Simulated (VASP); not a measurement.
# NaScSe2 (P1) in VASP: relaxation of cell and atoms with PBEsol

Aim: the relaxation of cell and atoms of NaScSe2 with PBEsol.

Everything below comes from runs of VASP 6.6.1. Logs are shortened: lines on timing, memory, paths and dates and some standing lists are left out, and cuts for length are marked.

### 1 The cell of the first run

The typed cell holds 8 atoms: a = 4.010 Å, b = 3.987 Å, c = 11.400 Å, α = 88.81°, β = 90.69°, γ = 88.81°.

### 2 Relaxation of cell and atoms, PBEsol

The input, INCAR:

```
PREC = Accurate
ENCUT = 600
EDIFF = 1E-6
ISMEAR = -1
SIGMA = 0.05
LREAL = False
LASPH = True
NELM = 60
ALGO = Normal
ISIF = 3
LWAVE = False
LCHARG = False
GGA = PS
IBRION = 2
NSW = 100
EDIFFG = -0.01
```

The input, KPOINTS:

```
regular mesh
0
Gamma
  4 4 2
```

The input, POSCAR:

```
NaScSe2
1.0
    4.0101694611      0.0416226548     -0.0241135019
    0.0416226548      3.9866844932      0.0408984888
   -0.0705469882      0.1196535126     11.3993193145
Na Se Sc
2 4 2
Direct
    0.4942709751     -0.0003900743      0.8878500364
    0.0022796992      0.5016703636      0.1139723423
    0.5109198925     -0.0006745188      0.1491456904
   -0.0039717825      0.4896105346      0.3926027294
    0.4949984924     -0.0099005558      0.6071387754
    0.0006541253      0.4932465435      0.8505246123
    0.5095861570     -0.0006761704      0.3609646426
    0.0087547344      0.5010457847      0.6401348405
```

Potentials or basis: VASP PAW PBE potentials, release 64 (Na_pv, Se, Sc_sv).

Command:

```bash
$ cat potpaw_PBE.64/Na_pv/POTCAR potpaw_PBE.64/Se/POTCAR potpaw_PBE.64/Sc_sv/POTCAR > POTCAR
$ mpirun -np 1 vasp_std > vasp.out
```

OUTCAR:

```text
PREC = Accurate
   ENCUT = 600
   EDIFF = 1E-6
   ISMEAR = -1
   LREAL = False
   LASPH = True
   NELM = 60
   ISIF = 3
   GGA = PS
   IBRION = 2
   NSW = 100
   EDIFFG = -0.01

 ion  position               nearest neighbor table
   1  0.494  1.000  0.888-   6 2.79
   2  0.002  0.502  0.114-
   3  0.511  0.999  0.149-   7 2.41
   4  0.996  0.490  0.393-   7 2.80   7 2.82   8 2.82   7 2.84   7 2.94
   5  0.495  0.990  0.607-   7 2.81   8 2.81   8 2.82   8 2.82   8 2.95
   6  0.001  0.493  0.851-   8 2.40   1 2.79
   7  0.510  0.999  0.361-   3 2.41   4 2.80   5 2.81   4 2.82   4 2.84   4 2.94
   8  0.009  0.501  0.640-   6 2.40   5 2.81   4 2.82   5 2.82   5 2.82   5 2.95

  LATTYP: Found a triclinic cell.
 ALAT       =     3.9871115334
 B/A-ratio  =     3.5230571783
 C/A-ratio  =     1.0058554725
 COS(alpha) =     0.0019690633
 COS(beta)  =     0.0207542911
 COS(gamma) =     0.5844779590

  Lattice vectors:

 A1 = (   0.0416226548,   3.9866844932,   0.0408984888)
 A2 = (   0.0126983214,   8.0930224990,  11.4811162921)
 A3 = (   4.0101694611,   0.0416226548,  -0.0241135019)

Analysis of symmetry for initial positions (statically):
=====================================================================
 Subroutine PRICEL returns:
 Original cell was already a primitive cell.

 Routine SETGRP: Setting up the symmetry group for a
 triclinic supercell.

 Subroutine GETGRP returns: Found  1 space group operations
 (whereof  1 operations were pure point group operations)
 out of a pool of  2 trial point group operations.

The static configuration has the point symmetry C_1 .

Analysis of symmetry for dynamics (positions and initial velocities):
=====================================================================
 Subroutine PRICEL returns:
 Original cell was already a primitive cell.

 Routine SETGRP: Setting up the symmetry group for a
 triclinic supercell.

 Subroutine GETGRP returns: Found  1 space group operations
 (whereof  1 operations were pure point group operations)
 out of a pool of  2 trial point group operations.

The dynamic configuration has the point symmetry C_1 .

 Subroutine INISYM returns: Found  1 space group operations
 (whereof  1 operations are pure point group operations),
 and found     1 'primitive' translations

----------------------------------------------------------------------------------------

                                     Primitive cell

  volume of cell :     182.1977

  direct lattice vectors                    reciprocal lattice vectors
     4.010169461  0.041622655 -0.024113502     0.249402660 -0.002619984  0.001570979
     0.041622655  3.986684493  0.040898489    -0.002619984  0.250889535 -0.002649689
    -0.070546988  0.119653513 11.399319314     0.000536973 -0.000905684  0.087737366

  length of vectors
     4.010457956  3.987111533 11.400165555     0.249421369  0.250917205  0.087743683

  position of ions in fractional coordinates (direct lattice)
     0.494270975  0.999609926  0.887850036
     0.002279699  0.501670364  0.113972342
     0.510919892  0.999325481  0.149145690
     0.996028217  0.489610535  0.392602729
     0.494998492  0.990099444  0.607138775
     0.000654125  0.493246543  0.850524612
     0.509586157  0.999323830  0.360964643
     0.008754734  0.501045785  0.640134840

  ion indices of the primitive-cell ions
   primitive index   ion index
                 1           1
                 2           2
                 3           3
                 4           4
                 5           5
                 6           6
                 7           7
                 8           8

----------------------------------------------------------------------------------------

 KPOINTS: regular mesh

Automatic generation of k-mesh.
 Grid dimensions read from file:
 generate k-points for:    4    4    2

 Generating k-lattice:

  Cartesian coordinates                     Fractional coordinates (reciprocal lattice)
     0.062350665 -0.000654996  0.000392745     0.250000000 -0.000000000  0.000000000
    -0.000654996  0.062722384 -0.000662422    -0.000000000  0.250000000 -0.000000000
     0.000268486 -0.000452842  0.043868683     0.000000000  0.000000000  0.500000000

  Length of vectors
     0.062355342  0.062729301  0.043871842

  Shift w.r.t. Gamma in fractional coordinates (k-lattice)
     0.000000000  0.000000000  0.000000000

 Subroutine IBZKPT returns following result:
 ===========================================

 Found     20 irreducible k-points:

 Following reciprocal coordinates:
            Coordinates               Weight
  0.000000  0.000000  0.000000      1.000000
  0.250000 -0.000000  0.000000      2.000000
  0.500000 -0.000000  0.000000      1.000000
  0.000000  0.250000 -0.000000      2.000000
  0.250000  0.250000  0.000000      2.000000
  0.500000  0.250000  0.000000      2.000000
[... 12 lines left out ...]
  0.250000  0.500000  0.500000      2.000000
  0.500000  0.500000  0.500000      1.000000
   k-points           NKPTS =     20   k-points in BZ     NKDIM =     20   number of bands    NBANDS=     36
   number of dos      NEDOS =    301   number of ions     NIONS =      8
   total plane-waves  NPLWV =  98304
   dimension x,y,z NGX =    32 NGY =   32 NGZ =   96
   dimension x,y,z NGXF=    64 NGYF=   64 NGZF=  192
   ions per type =               2   4   2
   NGX,Y,Z   is equivalent  to a cutoff of  13.26, 13.34, 14.00 a.u.
   NGXF,Y,Z  is equivalent  to a cutoff of  26.53, 26.69, 28.00 a.u.
 SYSTEM =  unknown system
   PREC   = accura    normal or accurate (medium, high low for compatibility)
   ISTART =      0    job   : 0-new  1-cont  2-samecut
   ICHARG =      2    charge: 1-file 2-atom 10-const
   ISPIN  =      1    spin polarized calculation?
   LNONCOLLINEAR =      F non collinear calculations
   LSORBIT =      F    spin-orbit coupling
   LASPH  =      T    aspherical Exc in radial PAW
   ENCUT  =  600.0 eV  44.10 Ry    6.64 a.u.   8.01  7.96 22.77*2*pi/ulx,y,z
   NELM   =     60;   NELMIN=  2; NELMDL= -5     # of ELM steps
   EDIFF  = 0.1E-05   stopping-criterion for ELM
   LREAL  =      F    real-space projection
   EDIFFG = -.1E-01   stopping-criterion for IOM
   NSW    =    100    number of steps for IOM
   IBRION =      2    ionic relax: 0-MD 1-quasi-New 2-CG
   NFREE  =      1    steps in history (QN), initial steepest desc. (CG)
   ISIF   =      3    stress and relaxation
   ISYM   =      2    0-nonsym 1-usesym 2-fastsym
   POTIM  = 0.5000    time-step for ionic-motion
   TEBEG  =    0.0;   TEEND  =   0.0 temperature during run
   PSTRESS=    0.0 pullay stress
   NELECT =      60.0000    total number of electrons
   NUPDOWN=      -1.0000    fix difference up-down
   EMIN   =  10.00;   EMAX   =-10.00  energy-range for DOS
   EFERMI =   0.00;   METHOD = LEGACY
   ISMEAR =    -1;   SIGMA  =   0.05  broadening in eV -4-tet -1-fermi 0-gaus
   EFERMI_NEDOS =   21; number of points for ismear=-14 and -15
   IALGO  =     38    algorithm
   IMIX   =      4    mixing-type and parameters
     AMIX     =   0.40;   BMIX     =  1.00
     AMIX_MAG =   1.60;   BMIX_MAG =  1.00
  volume/ion in A,a.u.               =      22.77       153.69
  Fermi-wavevector in a.u.,A,eV,Ry     =   1.130518  2.136370 17.389221  1.278072
  Thomas-Fermi vector in A             =   2.267215
   LORBIT       =      0    0 simple, 1 ext, 2 COOP (PROOUT), +10 PAW based schemes
   GGA     = PS    functional components
   LHFCALC =     F    Hartree Fock is set to
   AEXX    =    0.0000 exact exchange contribution
   IVDW    =     0    specifies the selected vdW correction
   LEPSILON=     F    determine dielectric tensor
   LRPA    =     F    only Hartree local field effects (RPA)
 conjugate gradient relaxation of ions
 non-spin polarized calculation
  energy-cutoff  :      600.00
  volume of cell :      182.20
 maximum number of plane-waves:      6122
   NGX = 17   NGY = 15   NGZ = 45

--------------------------------------- Ionic step        1  -------------------------------------------

 number of electron      59.9999996 magnetization

 Free energy of the ion-electron system (eV)
  ---------------------------------------------------
  ext. energy  EPLUGINS =         0.00000000
  ---------------------------------------------------
  free energy    TOTEN  =       -42.67896027 eV

  energy without entropy =      -42.67036286  energy(sigma->0) =      -42.67466157

------------------------ aborting loop because EDIFF is reached ----------------------------------------

  FORCE on cell =-STRESS in cart. coord.  units (eV):
  Direction    XX          YY          ZZ          XY          YZ          ZX
  --------------------------------------------------------------------------------------
  -------------------------------------------------------------------------------------
  Total       -1.2500052     -0.9280042      1.9618478     -0.8408598     -0.4916244      0.3370271
  in kB      -10.9920698     -8.1605157     17.2517426     -7.3942006     -4.3231577      2.9636880
  external PRESSURE =      -0.6336143 kB  Pullay stress =       0.0000000 kB
[... 107 lines left out ...]
  FREE ENERGIE OF THE ION-ELECTRON SYSTEM (eV)
  ---------------------------------------------------
  free  energy   TOTEN  =       -42.7143919504 eV

  energy  without entropy=      -42.6954526745  energy(sigma->0) =      -42.70492231

[... ionic steps 4 to 15 ...]

--------------------------------------- Ionic step       16  -------------------------------------------

 number of electron      59.9999999 magnetization

------------------------ aborting loop because EDIFF is reached ----------------------------------------

  FORCE on cell =-STRESS in cart. coord.  units (eV):
  Direction    XX          YY          ZZ          XY          YZ          ZX
  --------------------------------------------------------------------------------------
  -------------------------------------------------------------------------------------
  Total        0.0090155      0.0063046     -0.0454807      0.0211130     -0.0099246      0.0051424
  in kB        0.0802597      0.0561261     -0.4048880      0.1879566     -0.0883526      0.0457796
  external PRESSURE =      -0.0895007 kB  Pullay stress =       0.0000000 kB
[... 69 lines left out ...]
  energy  without entropy=      -42.7216782118  energy(sigma->0) =      -42.73193383

--------------------------------------- Ionic step       18  -------------------------------------------

 number of electron      60.0000001 magnetization

 Free energy of the ion-electron system (eV)
  ---------------------------------------------------
  ext. energy  EPLUGINS =         0.00000000
  ---------------------------------------------------
  free energy    TOTEN  =       -42.74227093 eV

  energy without entropy =      -42.72179002  energy(sigma->0) =      -42.73203047

 E-fermi :   2.6760     XC(G=0):  -9.4696

 val. band max:        2.6018172828   @ k =   0.0000   0.0000   0.0000
 cond. band min:       3.1402652976   @ k =   0.0000  -0.0000   0.5000
 fundamental gap:      0.5384480148
 Fermi energy:         2.6760139953

 k-point     1 :       0.0000    0.0000    0.0000
  band No.  band energies     occupation
      1     -46.8795      2.00000
      2     -46.8778      2.00000
      3     -25.6360      2.00000
      4     -25.6359      2.00000
      5     -25.6301      2.00000
      6     -25.6300      2.00000
[... 804 lines left out ...]
  FREE ENERGIE OF THE ION-ELECTRON SYSTEM (eV)
  ---------------------------------------------------
  free  energy   TOTEN  =       -42.7422709255 eV

  energy  without entropy=      -42.7217900198  energy(sigma->0) =      -42.73203047

 reached required accuracy - stopping structural energy minimisation
```

Wall time 27 min (1 thread of AMD EPYC 7R43 (Zen 3), shared host); peak memory 0.38 GiB.

What came out:

```yaml
Free_energy: -42.7423 eV
Relaxed_volume: 22.50 Å³/atom
Relaxed_cell: a = 3.949 Å, b = 3.948 Å, c = 11.545 Å, α = 89.98°, β = 89.94°, γ = 90.00°
Space_group_after_relaxing_to_0.1_Å: P4/nmm (No. 129)
Energy_gained_by_relaxing: 7.9 meV/atom
Ionic_steps: 18
Pressure_after_relaxing: 0.0 GPa
Largest_force_after_relaxing: 0.009 eV/Å
Band_gap_on_the_k_mesh: zero (bands 30 and 31 overlap by 0.02 eV)
```

Forces in eV/Å, atoms in the order of the input:
```
Na   0.003  0.002  0.004
Na  -0.001 -0.005 -0.005
Se  -0.006 -0.002 -0.007
Se   0.004 -0.002 -0.001
Se  -0.002  0.007  0.001
Se   0.005 -0.001  0.008
Sc  -0.004  0.003  0.000
Sc   0.000 -0.002  0.000
```

The path:
```tsv
step	energy change (eV)	largest force (eV/Å)	pressure (GPa)	volume (Å³)
1	0.0000	0.5019	-0.06	182.20
2	-0.0350	0.2674	-0.77	181.93
3	-0.0354	0.2249	-0.71	181.96
4	-0.0505	0.1256	0.08	179.28
5	-0.0512	0.1133	0.30	178.57
6	-0.0564	0.0825	0.19	179.08
7	-0.0597	0.0703	0.03	179.88
8	-0.0610	0.0716	-0.13	180.16
9	-0.0611	0.0814	-0.16	180.20
10	-0.0620	0.0401	0.00	179.80
11	-0.0620	0.0309	0.06	179.63
12	-0.0624	0.0259	0.04	179.75
13	-0.0628	0.0285	0.02	180.00
14	-0.0630	0.0280	-0.08	180.18
15	-0.0630	0.0200	-0.06	180.14
16	-0.0632	0.0150	-0.01	179.97
17	-0.0632	0.0114	0.04	179.81
18	-0.0633	0.0092	0.01	179.98
```

Final structure:
```
Na Se Sc
1.0
     3.94857   -0.00002    0.00207
     0.00013    3.94809    0.00094
     0.00576    0.00214   11.54490
Na Se Sc
2 4 2
Direct
  0.49983 0.99620 0.88971
  0.00394 0.49880 0.11096
  0.50403 0.99850 0.15186
  0.00268 0.49643 0.39326
  0.50200 0.99559 0.60730
  0.99995 0.49631 0.84869
  0.50323 0.99628 0.36465
  0.00184 0.49583 0.63590
```

Caveat: the k points lie up to 0.40 Å⁻¹ apart in the final cell; semilocal functionals underestimate gaps, and a narrow one can read as zero; the PAW data sets were made with another functional, which shifts forces and pressure a little.

The gap in the log of VASP goes by the Fermi energy; the results here count the filled bands.